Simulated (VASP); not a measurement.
Runs of VASP 6.6.1 on RaSe. The structure is that of space group Fm-3m (No. 225), or close to it. The cells are those of the table. 

```csv
level,cell,k mesh,smearing,gap on the mesh (eV),pressure (GPa)
PBEsol,"a = 4.771 Å, angles 60.0°, 2 atoms",6 × 6 × 6,methfessel-paxton 0.1 eV,2.06,0.0
PBEsol,"a = 4.829 Å, angles 60.0°, 2 atoms",4 × 4 × 4,gaussian 0.05 eV,2.11,-1.2
PBEsol,"a = 4.707 Å, angles 60.0°, 2 atoms",6 × 6 × 6,gaussian 0.05 eV,1.99,1.7
PBEsol,"a = 4.997 Å, angles 60.0°, 2 atoms",4 × 4 × 4,gaussian 0.05 eV,(c),(b)
revPBE,"a = 4.771 Å, angles 60.0°, 2 atoms",6 × 6 × 6,gaussian 0.05 eV,2.28,2.8
PBEsol,"a = 4.803 Å, angles 60.0°, 2 atoms",6 × 6 × 6,gaussian 0.05 eV,(a),-0.7
PBEsol,"a = 5.084 Å, angles 60.0°, 2 atoms",4 × 4 × 4,gaussian 0.05 eV,1.75,-4.6
PBEsol,"a = 4.771 Å, angles 60.0°, 2 atoms",4 × 4 × 4,gaussian 0.05 eV,2.06,0.0
```

Alike in all rows: task single point; potentials or basis VASP PAW PBE potentials, release 64 (Ra_sv, Se); no spin polarisation; cutoff (eV) 500.

**Question.** Fill in the values left out.

**Answer.** (a) 2.09; (b) -3.8; (c) 1.91.

Caveats: the PAW data sets were made with another functional, which shifts forces and pressure a little; spin-orbit coupling is left out, which moves the levels of the heavy elements; the cell stands under tension (at least some runs).

A k mesh can miss the band edges, and the runs leave out spin-orbit coupling on Ra, Se.

Wall-clock times with 2 atoms in the input: PBEsol single point (7 runs), 13 to 19 s each; revPBE single point, 19 s. They ran on one MPI rank of Intel Xeon Platinum 8259CL (Skylake/Cascade Lake). Launch command: `mpirun -np 1 vasp_std > vasp.out`. The times give a sense of scale, and aren't a controlled comparison. The hosts were shared with other jobs.
